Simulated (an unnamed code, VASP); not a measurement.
Two plane-wave programs on WS2

```
CELL_PARAMETERS angstrom
3.16995 0.00000 0.00000
-1.58497 2.74525 0.00000
0.00000 0.00000 12.49107
ATOMIC_POSITIONS crystal
W 0.33333 0.66667 0.25000
W 0.66667 0.33333 0.75000
S 0.66667 0.33333 0.37511
S 0.66667 0.33333 0.12489
S 0.33333 0.66667 0.87511
S 0.33333 0.66667 0.62489
```

Alike in both runs: task single point; functional PBE; k mesh 12 × 12 × 2; occupations fermi-dirac, width 0.02 eV; no spin polarisation.

```csv
,VASP,unnamed code
version,VASP 6.6.1,unnamed code
potentials or method,"VASP PAW PBE potentials, release 64 (W_sv, S)","plane waves, PAW"
plane-wave cutoff (eV),520,420
valence electrons in the cell,52,52
```

The unnamed code gave:

| Item | Value |
| --- | --- |
| gap on the k mesh at the Fermi level (eV) | 1.05 |
| pressure (GPa) | 3.3 |
| traceless stress, the component that is largest in VASP (GPa) | 0.91 |
| rms of the force components (eV/Å) | 0.092 |

Estimate VASP's values.

gap on the k mesh at the Fermi level (eV): 1.06; pressure (GPa): 3.2; traceless stress, the component that is largest in VASP (GPa): 0.92; rms of the force components (eV/Å): 0.093.

Atom by atom the forces differ by 0.001 eV/Å (rms over components).

Spin-orbit coupling is off throughout.

Run times:

|  | VASP | unnamed code |
| --- | --- | --- |
| wall time | not given | 4.6 s |
| run on | 1 core | 4 threads |
| processor | AMD EPYC 9R45 (Zen 5) | Arm Neoverse V1 |
| launch command | `mpirun -np 1 vasp_std > vasp.out` | `dft run input.yaml --threads 4 --pin off --max-ram 7372MiB --backend cpu --events-out ev --progress --plain --runs-dir out` |

Each run was timed once on a host shared with other jobs, which can slow it. A run may also have computed things that aren't shown. The unnamed code was a development build.
